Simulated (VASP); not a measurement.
A run of VASP 6.6.1 is set up as follows.

The input INCAR:

```
ALGO = Normal
EDIFF = 1E-7
EDIFFG = -0.01
ENCUT = 600
GGA = PE
IBRION = 2
ISIF = 3
ISMEAR = 0
LASPH = True
LCHARG = False
LREAL = False
LWAVE = False
NELM = 100
NSW = 100
PREC = Accurate
SIGMA = 0.1
```

The input KPOINTS:

```
k-points
0
Gamma
  12 12 10
```

POSCAR

```
MgSi3N
1.0
    5.0127787553      0.0000000000      0.0000000000
   -2.5063893776      4.3411937456      0.0000000000
    0.0000000000      0.0000000000      3.9848703625
Mg Si N
1 3 1
Direct
    0.0000000000      0.0000000000      0.0000000000
    0.5000000000      0.0000000000      0.5000000000
    0.0000000000      0.5000000000      0.5000000000
    0.5000000000      0.5000000000      0.5000000000
    0.0000000000      0.0000000000      0.5000000000
```

Potentials or basis: VASP PAW PBE potentials, release 64 (Mg, Si, N).

Launch:

```console
$ cat potpaw_PBE.64/Mg/POTCAR potpaw_PBE.64/Si/POTCAR potpaw_PBE.64/N/POTCAR > POTCAR
$ mpirun -np 1 vasp_std > vasp.out
```

Q: What does it give for the band gap on the k mesh?

A: Zero (an odd number of electrons rules out a gap without spin polarisation).

Q: Predict the space group after relaxing (to 0.1 Å).

A: P6/mmm (No. 191).

Q: Predict the relaxed cell.

A: a = 4.990 Å, b = 4.990 Å, c = 3.986 Å, α = 90.00°, β = 90.00°, γ = 120.00°.

Q: Estimate the relaxed volume.

A: 17.19 Å³/atom.

Final structure:
```xyz
5
Lattice="4.9898 0.0000 0.0000 -2.4949 4.3213 0.0000 0.0000 0.0000 3.9860" Properties=species:S:1:pos:R:3 pbc="T T T"
Mg    4.9898    0.0000    0.0000
Si    2.4949    0.0000    1.9930
Si   -1.2474    2.1606    1.9930
Si    1.2474    2.1606    1.9930
N     0.0000    0.0000    1.9930
```

Caveat: an odd number of electrons without spin polarisation forces a metal; a magnetic or distorted state may lie lower.

The PBE cell relaxation behind this (5 atoms in its input) took 5 min of wall time on one MPI rank of Intel Xeon 8481C. The host was shared, so the time is rough.
